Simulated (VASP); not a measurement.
**BN: single point with LDA**

Crystal: BN.

```
B N
1.0
     2.48452    0.00000    0.00000
    -1.24226    2.15165    0.00000
     0.00000    0.00000    6.12527
B N
2 2
Direct
  0.33333 0.66667 0.25000
  0.66667 0.33333 0.75000
  0.33333 0.66667 0.75000
  0.66667 0.33333 0.25000
```

```yaml
Program: VASP 6.6.1
Task: single point
Functional: LDA
Potentials_or_basis: VASP PAW LDA potentials, release 64 (B, N)
Cutoff: 600 eV
k_mesh: 12 × 12 × 4
Occupations: gaussian, width 0.02 eV
Spin: no spin polarisation
Dipole_correction: no
Further_INCAR_settings: ALGO = Normal; EDIFF = 1e-06; NBANDS = 16
```

```
Pressure               : 2.7 GPa
Band gap on the k mesh : 3.94 eV (least direct gap 4.28 eV)
```

Stress tensor (GPa, compression positive):
```
2.96 0.00 0.00
0.00 2.96 0.00
0.00 0.00 2.10
```

Levels at points of the mesh, in eV from the valence-band top:
```
           k point  band 5  band 6  band 7  band 8  band 9  band 10  band 11  band 12
(0.00, 0.00, 0.00)   -1.40   -1.40   -1.32   -1.32    5.53    11.06    11.50    11.50
(0.50, 0.00, 0.00)   -4.29   -4.16   -1.89   -0.34    3.94     5.93     9.73    10.01
(0.00, 0.00, 0.50)   -1.36   -1.36   -1.36   -1.36    8.43     8.43    11.61    11.61
(0.50, 0.00, 0.50)   -4.23   -4.23   -1.05   -1.05    4.51     4.51    10.13    10.13
```

Wall time 26 s on 1 thread of Intel Xeon 8481C (shared host), peak memory 0.15 GiB.

A k mesh can miss the band edges.
